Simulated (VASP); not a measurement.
Write the native input for VASP 6.6.1 that does the following.

```yaml
Task: single point
Functional: PBE
Potentials_or_basis: VASP PAW PBE potentials, release 64 (Ho_3, Au, F), 4f in core
Cutoff: 600 eV
k_mesh: 4 × 4 × 1
Occupations: gaussian, width 0.1 eV
Spin: no spin polarisation
Dipole_correction: no
Further_INCAR_settings: ALGO = Normal; EDIFF = 1e-06; NBANDS = 60
```

The structure of HoAuF4 lies in POSCAR:

```
HoAuF4
1.0
   -4.3136536823      0.0019072535     -0.2732114694
    0.0142540960     -4.3277085017     -0.2340910249
   -2.7170011085     -3.3663239597     15.7986155200
Ho Au F
2 2 8
Direct
    0.4864811238      0.0006309548      0.5005845403
    0.5130259531     -0.0002767235      0.9994171804
    0.5000759811      1.0001042111      0.2500054788
    0.5007392078      0.9992615028      0.7500072108
    0.0130089039      0.0011981659     -0.0005109260
   -0.0134957783      0.9997439371      0.5006012354
    0.5120785113      0.4997984425      0.9993444184
    0.4866097288      0.5006334288      0.5005384930
    0.4576314940      0.9168210575      0.1339015679
    0.4309978423      0.9202205752      0.6351329527
    0.5425607416      0.0833414808      0.3661071857
    0.5702862904      0.0785229670      0.8648706625
```

These files were run (other wordings do the same):

INCAR

```
ALGO = Normal
EDIFF = 1E-6
ENCUT = 600
GGA = PE
GGA_COMPAT = False
ISIF = 2
ISMEAR = 0
LASPH = True
LCHARG = False
LMAXMIX = 6
LREAL = False
LWAVE = False
NBANDS = 60
NELM = 200
PREC = Accurate
SIGMA = 0.1
```

KPOINTS

```
k-points
0
Gamma
  4 4 1
```

Potentials or basis: VASP PAW PBE potentials, release 64 (Ho_3, Au, F), 4f in core.

The run is started by

```bash
$ cat potpaw_PBE.64/Ho_3/POTCAR potpaw_PBE.64/Au/POTCAR potpaw_PBE.64/F/POTCAR > POTCAR
$ mpirun -np 1 vasp_std > vasp.out
```

It gave:

* Pressure: 0.5 GPa
* Largest force: 0.079 eV/Å
* Band gap on the k mesh: 2.77 eV

Caveat: spin-orbit coupling is left out, which moves the levels of the heavy elements; the 4f electrons are frozen in the core, so they carry no moment and show no levels.

Run time: 7.1 min on 1 thread of Intel(R) Xeon(R) Processor (Emerald Rapids), on a shared host, peak memory 0.55 GiB.
